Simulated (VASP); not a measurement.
# Mn (Pm-3m) in VASP: notebook

Mn is run at these levels: RPBE; tasks: single point.

Program: VASP 6.6.1. These are calculated values, not measurements. Logs are shortened: lines on timing, memory, paths and dates and some standing lists are left out, and cuts for length are marked.

## (1) The cell of the first run

It takes space group Pm-3m (No. 221, cubic). Conventional cell: a = 2.309 Å, b = 2.309 Å, c = 2.309 Å, α = 90.00°, β = 90.00°, γ = 90.00°. Mn (site symmetry m-3m) has 6 Mn at 2.31 Å within 3.1 Å.

This isn't the form of Mn at room conditions, which is a 58-atom cubic cell.

## (2) Single point, RPBE, collinear spin, ferromagnetic start (12.31 Å³/atom)

File INCAR:

```
PREC = Accurate ; ENCUT = 500
EDIFF = 1E-6 ; ISMEAR = -1
SIGMA = 0.05 ; LREAL = F
LASPH = T ; NELM = 200
ALGO = Normal ; ISIF = 2
LWAVE = F ; LCHARG = F
ISPIN = 2 ; MAGMOM = 0.597
LORBIT = 11 ; LMAXMIX = 4
GGA = RP ; NBANDS = 16
GGA_COMPAT = F
```

File KPOINTS:

```
regular mesh
0
Gamma
  15 15 15
```

File POSCAR:

```
Mn
1.0
    2.3092310020      0.0000000000      0.0000000000
    0.0000000000      2.3092310020      0.0000000000
    0.0000000000      0.0000000000      2.3092310020
Mn
1
Direct
    0.0000000000      0.0000000000      0.0000000000
```

Potentials or basis: VASP PAW PBE potentials, release 64 (Mn_pv).

Started as:

```console
> cat potpaw_PBE.64/Mn_pv/POTCAR > POTCAR
> mpirun -np 1 vasp_std > vasp.out
```

OUTCAR:

```text
PREC = Accurate
   ENCUT = 500
   EDIFF = 1E-6
   ISMEAR = -1
   LREAL = F
   LASPH = T
   NELM = 200
   ISIF = 2
   ISPIN = 2
   LORBIT = 11
   GGA = RP

 ion  position               nearest neighbor table
   1  0.000  0.000  0.000-

  LATTYP: Found a simple cubic cell.
 ALAT       =     2.3092310020

  Lattice vectors:

 A1 = (   2.3092310020,   0.0000000000,   0.0000000000)
 A2 = (   0.0000000000,   2.3092310020,   0.0000000000)
 A3 = (   0.0000000000,   0.0000000000,   2.3092310020)

Analysis of symmetry for initial positions (statically):
=====================================================================
 Subroutine PRICEL returns:
 Original cell was already a primitive cell.

 Routine SETGRP: Setting up the symmetry group for a
 simple cubic supercell.

 Subroutine GETGRP returns: Found 48 space group operations
 (whereof 48 operations were pure point group operations)
 out of a pool of 48 trial point group operations.

The static configuration has the point symmetry O_h .

Analysis of symmetry for dynamics (positions and initial velocities):
=====================================================================
 Subroutine PRICEL returns:
 Original cell was already a primitive cell.

 Routine SETGRP: Setting up the symmetry group for a
 simple cubic supercell.

 Subroutine GETGRP returns: Found 48 space group operations
 (whereof 48 operations were pure point group operations)
 out of a pool of 48 trial point group operations.

The dynamic configuration has the point symmetry O_h .

Analysis of structural, dynamic, and magnetic symmetry:
=====================================================================
 Subroutine PRICEL returns:
 Original cell was already a primitive cell.

 Routine SETGRP: Setting up the symmetry group for a
 simple cubic supercell.

 Subroutine GETGRP returns: Found 48 space group operations
 (whereof 48 operations were pure point group operations)
 out of a pool of 48 trial point group operations.

The overall configuration has the point symmetry O_h .

 Subroutine INISYM returns: Found 48 space group operations
 (whereof 48 operations are pure point group operations),
 and found     1 'primitive' translations

----------------------------------------------------------------------------------------

                                     Primitive cell

  volume of cell :      12.3141

  direct lattice vectors                    reciprocal lattice vectors
     2.309231002  0.000000000  0.000000000     0.433044593  0.000000000  0.000000000
     0.000000000  2.309231002  0.000000000     0.000000000  0.433044593  0.000000000
     0.000000000  0.000000000  2.309231002     0.000000000  0.000000000  0.433044593

  length of vectors
     2.309231002  2.309231002  2.309231002     0.433044593  0.433044593  0.433044593

  position of ions in fractional coordinates (direct lattice)
     0.000000000  0.000000000  0.000000000

  ion indices of the primitive-cell ions
   primitive index   ion index
                 1           1

----------------------------------------------------------------------------------------

 KPOINTS: regular mesh

Automatic generation of k-mesh.
 Grid dimensions read from file:
 generate k-points for:   15   15   15

 Generating k-lattice:

  Cartesian coordinates                     Fractional coordinates (reciprocal lattice)
     0.028869640  0.000000000  0.000000000     0.066666667  0.000000000  0.000000000
     0.000000000  0.028869640  0.000000000     0.000000000  0.066666667  0.000000000
     0.000000000  0.000000000  0.028869640     0.000000000  0.000000000  0.066666667

  Length of vectors
     0.028869640  0.028869640  0.028869640

  Shift w.r.t. Gamma in fractional coordinates (k-lattice)
     0.000000000  0.000000000  0.000000000

 Subroutine IBZKPT returns following result:
 ===========================================

 Found    120 irreducible k-points:

 Following reciprocal coordinates:
            Coordinates               Weight
  0.000000  0.000000  0.000000      1.000000
  0.066667  0.000000  0.000000      6.000000
  0.133333  0.000000  0.000000      6.000000
  0.200000  0.000000  0.000000      6.000000
  0.266667  0.000000  0.000000      6.000000
  0.333333  0.000000  0.000000      6.000000
[... 16 lines left out ...]
  0.266667  0.200000  0.000000     24.000000
  0.333333  0.200000  0.000000     24.000000
 [... further k-points ...]
   k-points           NKPTS =    120   k-points in BZ     NKDIM =    120   number of bands    NBANDS=     16
   number of dos      NEDOS =    301   number of ions     NIONS =      1
   total plane-waves  NPLWV =   5832
   dimension x,y,z NGX =    18 NGY =   18 NGZ =   18
   dimension x,y,z NGXF=    36 NGYF=   36 NGZF=   36
   ions per type =               1
   NGX,Y,Z   is equivalent  to a cutoff of  12.96, 12.96, 12.96 a.u.
   NGXF,Y,Z  is equivalent  to a cutoff of  25.92, 25.92, 25.92 a.u.
 SYSTEM =  unknown system
   PREC   = accura    normal or accurate (medium, high low for compatibility)
   ISTART =      0    job   : 0-new  1-cont  2-samecut
   ICHARG =      2    charge: 1-file 2-atom 10-const
   ISPIN  =      2    spin polarized calculation?
   LNONCOLLINEAR =      F non collinear calculations
   LSORBIT =      F    spin-orbit coupling
   LASPH  =      T    aspherical Exc in radial PAW
   ENCUT  =  500.0 eV  36.75 Ry    6.06 a.u.   4.21  4.21  4.21*2*pi/ulx,y,z
   NELM   =    200;   NELMIN=  2; NELMDL= -5     # of ELM steps
   EDIFF  = 0.1E-05   stopping-criterion for ELM
   LREAL  =      F    real-space projection
   EDIFFG = 0.1E-04   stopping-criterion for IOM
   NSW    =      0    number of steps for IOM
   IBRION =     -1    ionic relax: 0-MD 1-quasi-New 2-CG
   NFREE  =      0    steps in history (QN), initial steepest desc. (CG)
   ISIF   =      2    stress and relaxation
   ISYM   =      2    0-nonsym 1-usesym 2-fastsym
   POTIM  = 0.5000    time-step for ionic-motion
   TEBEG  =    0.0;   TEEND  =   0.0 temperature during run
   PSTRESS=    0.0 pullay stress
   NELECT =      13.0000    total number of electrons
   NUPDOWN=      -1.0000    fix difference up-down
   EMIN   =  10.00;   EMAX   =-10.00  energy-range for DOS
   EFERMI =   0.00;   METHOD = LEGACY
   ISMEAR =    -1;   SIGMA  =   0.05  broadening in eV -4-tet -1-fermi 0-gaus
   EFERMI_NEDOS =   21; number of points for ismear=-14 and -15
   IALGO  =     38    algorithm
   IMIX   =      4    mixing-type and parameters
     AMIX     =   0.40;   BMIX     =  1.00
     AMIX_MAG =   1.60;   BMIX_MAG =  1.00
  volume/ion in A,a.u.               =      12.31        83.10
  Fermi-wavevector in a.u.,A,eV,Ry     =   1.666947  3.150074 37.806695  2.778714
  Thomas-Fermi vector in A             =   2.753055
   LORBIT       =     11    0 simple, 1 ext, 2 COOP (PROOUT), +10 PAW based schemes
   GGA     = RP    functional components
   LHFCALC =     F    Hartree Fock is set to
   AEXX    =    0.0000 exact exchange contribution
   IVDW    =     0    specifies the selected vdW correction
   LEPSILON=     F    determine dielectric tensor
   LRPA    =     F    only Hartree local field effects (RPA)
 spin polarized calculation
  energy-cutoff  :      500.00
  volume of cell :       12.31
 maximum number of plane-waves:       320
 NGX is ok and might be reduce to    18

 number of electron      12.9999992 magnetization       0.6418600

 Free energy of the ion-electron system (eV)
  ---------------------------------------------------
  ext. energy  EPLUGINS =         0.00000000
  ---------------------------------------------------
  free energy    TOTEN  =        -7.53667815 eV

  energy without entropy =       -7.52416777  energy(sigma->0) =       -7.53042296

 E-fermi :   9.1339     XC(G=0): -12.9676

 val. band max:        9.1301557678   @ k =   0.3333   0.3333   0.1333
 cond. band min:       9.1351465856   @ k =   0.3333   0.2667   0.2000
 fundamental gap:      0.0049908178
 Fermi energy:         9.1339051117

 spin component 1

 k-point     1 :       0.0000    0.0000    0.0000
  band No.  band energies     occupation
      1     -38.9892      1.00000
      2     -38.9892      1.00000
      3     -38.9892      1.00000
      4       1.2562      1.00000
      5       5.4788      1.00000
      6       5.4788      1.00000
[... 8 lines left out ...]
     15      37.5112      0.00000
     16      41.1619      0.00000

 k-point     2 :       0.0667    0.0000    0.0000
  band No.  band energies     occupation
      1     -39.0238      1.00000
      2     -38.9863      1.00000
      3     -38.9863      1.00000
      4       1.3978      1.00000
      5       5.5063      1.00000
      6       5.5705      1.00000
[... 8 lines left out ...]
     15      38.1703      0.00000
     16      41.2349      0.00000
[... 387 lines left out ...]
      5       6.2722      1.00000
      6       7.2517      1.00000
[... 8 lines left out ...]
     15      40.5396      0.00000
     16      43.4710      0.00000

 k-point    24 :       0.3333    0.2000    0.0000
  band No.  band energies     occupation
      1     -39.5398      1.00000
      2     -39.1998      1.00000
      3     -38.9158      1.00000
      4       4.8215      1.00000
      5       6.3436      1.00000
      6       7.4634      1.00000
[... 8 lines left out ...]
     15      40.5191      0.00000
     16      42.9059      0.00000

 [... further k-points ...]

 spin component 2

 k-point     1 :       0.0000    0.0000    0.0000
  band No.  band energies     occupation
      1     -38.2631      1.00000
      2     -38.2631      1.00000
      3     -38.2631      1.00000
      4       1.3425      1.00000
      5       5.8181      1.00000
      6       5.8181      1.00000
[... 8 lines left out ...]
     15      37.5710      0.00000
     16      42.0399      0.00000

 k-point     2 :       0.0667    0.0000    0.0000
  band No.  band energies     occupation
      1     -38.2986      1.00000
      2     -38.2602      1.00000
      3     -38.2602      1.00000
      4       1.4842      1.00000
      5       5.8465      1.00000
      6       5.9100      1.00000
[... 8 lines left out ...]
     15      38.2929      0.00000
     16      42.0733      0.00000
[... 387 lines left out ...]
      5       6.6371      1.00000
      6       7.6066      1.00000
[... 8 lines left out ...]
     15      41.5527      0.00000
     16      43.5705      0.00000

 k-point    24 :       0.3333    0.2000    0.0000
  band No.  band energies     occupation
      1     -38.8276      1.00000
      2     -38.4793      1.00000
      3     -38.1884      1.00000
      4       5.0151      1.00000
      5       6.7289      1.00000
      6       7.8488      1.00000
[... 8 lines left out ...]
     15      41.5173      0.00000
     16      43.0155      0.00000

 [... further k-points ...]

------------------------ aborting loop because EDIFF is reached ----------------------------------------

  FORCE on cell =-STRESS in cart. coord.  units (eV):
  Direction    XX          YY          ZZ          XY          YZ          ZX
  --------------------------------------------------------------------------------------
  -------------------------------------------------------------------------------------
  Total        0.0070604      0.0070604      0.0070604      0.0000000      0.0000000      0.0000000
  in kB        0.9186279      0.9186279      0.9186279      0.0000000      0.0000000      0.0000000
  external PRESSURE =       0.9186279 kB  Pullay stress =       0.0000000 kB

 VOLUME and BASIS-vectors are now :
 -----------------------------------------------------------------------------
  energy-cutoff  :      500.00
  volume of cell :       12.31
      direct lattice vectors                 reciprocal lattice vectors
     2.309231002  0.000000000  0.000000000     0.433044593  0.000000000  0.000000000
     0.000000000  2.309231002  0.000000000     0.000000000  0.433044593  0.000000000
     0.000000000  0.000000000  2.309231002     0.000000000  0.000000000  0.433044593

 POSITION                                       TOTAL-FORCE (eV/Angst)
 -----------------------------------------------------------------------------------
      0.00000      0.00000      0.00000         0.000000      0.000000      0.000000
 -----------------------------------------------------------------------------------
    total drift:                               -0.000000      0.000000      0.000000

  FREE ENERGIE OF THE ION-ELECTRON SYSTEM (eV)
  ---------------------------------------------------
  free  energy   TOTEN  =        -7.5366781536 eV

  energy  without entropy=       -7.5241677734  energy(sigma->0) =       -7.53042296

 total charge

# of ion       s       p       d       tot
------------------------------------------
    1        0.410   6.293   5.231  11.935

 magnetization (x)

# of ion       s       p       d       tot
------------------------------------------
    1       -0.002  -0.006   0.650   0.642
```

Wall time 46 s (1 thread of Intel Xeon 8481C, shared host); peak memory 0.15 GiB.

Results:

| Property | Result |
| --- | --- |
| Free energy | -7.5367 eV |
| Pressure | 0.1 GPa |
| Net moment | 0.64 μB per cell |
| Site moments | Mn +0.64 μB |
| Valence electrons inside the program's atomic spheres | Mn 11.94 |

Levels at points of the mesh, in eV from the Fermi level:
Spin up:
```tsv
k point	band 3	band 4	band 5	band 6	band 7	band 8	band 9	band 10	band 11	band 12
(0.00, 0.00, 0.00)	-48.12	-7.88	-3.66	-3.66	1.18	1.18	1.18	19.87	19.87	19.87
```
Spin down:
| k point | band 3 | band 4 | band 5 | band 6 | band 7 | band 8 | band 9 | band 10 |
| --- | --- | --- | --- | --- | --- | --- | --- | --- |
| (0.00, 0.00, 0.00) | -47.40 | -7.79 | -3.32 | -3.32 | 2.07 | 2.07 | 2.07 | 20.07 |

Caveat: the PAW data sets were made with another functional, which shifts forces and pressure a little.

## (3) Single point, RPBE, collinear spin, ferromagnetic start (11.33 Å³/atom)

This run uses another cell than the first one, of 11.33 Å³/atom.

File INCAR:

```
SYSTEM = Mn
  ALGO = Normal
  EDIFF = 1E-6
  ENCUT = 500
  GGA = RP
  GGA_COMPAT = .FALSE.
  ISIF = 2
  ISMEAR = -1
  ISPIN = 2
  LASPH = .TRUE.
  LCHARG = .TRUE.
  LELF = .TRUE.
  LMAXMIX = 4
  LORBIT = 11
  LREAL = .FALSE.
  LVHAR = .TRUE.
  LWAVE = .FALSE.
  MAGMOM = 0.597
  NBANDS = 16
  NELM = 200
  PREC = Accurate
  SIGMA = 0.05
```

File KPOINTS:

```
k-points
0
G
  15 15 15
  0 0 0
```

File POSCAR:

```
Mn
1.0
    2.2459322697      0.0000000000      0.0000000000
    0.0000000000      2.2459322697      0.0000000000
    0.0000000000      0.0000000000      2.2459322697
Mn
1
Direct
    0.0000000000      0.0000000000      0.0000000000
```

Potentials or basis: VASP PAW PBE potentials, release 64 (Mn_pv).

Started as:

```console
> cat potpaw_PBE.64/Mn_pv/POTCAR > POTCAR
> mpirun -np 1 vasp_std > vasp.out
```

Wall time 25 s (1 thread of Intel Xeon (Emerald Rapids), shared host); peak memory 0.14 GiB.

The run converged. Its results:

| Quantity | Value |
| --- | --- |
| Free energy | -7.4839 eV |
| Pressure | 18.0 GPa |
| Net moment | 0.40 μB per cell |
| Site moments | Mn +0.40 μB |
| Valence electrons inside the program's atomic spheres | Mn 12.09 |

Levels at points of the mesh, in eV from the Fermi level:
Spin up:
| k point | band 4 | band 5 | band 6 | band 7 | band 8 | band 9 | band 10 | band 11 |
| --- | --- | --- | --- | --- | --- | --- | --- | --- |
| (0.00, 0.00, 0.00) | -8.29 | -4.03 | -4.03 | 1.50 | 1.50 | 1.50 | 20.95 | 20.95 |
Spin down:
```csv
k point,band 2,band 3,band 4,band 5,band 6,band 7,band 8,band 9,band 10,band 11
"(0.00, 0.00, 0.00)",-47.55,-47.55,-8.23,-3.82,-3.82,2.06,2.06,2.06,21.08,21.08
```

Caveat: the cell stands under pressure; the PAW data sets were made with another functional, which shifts forces and pressure a little.

(Part 1 of 2 ends here.)
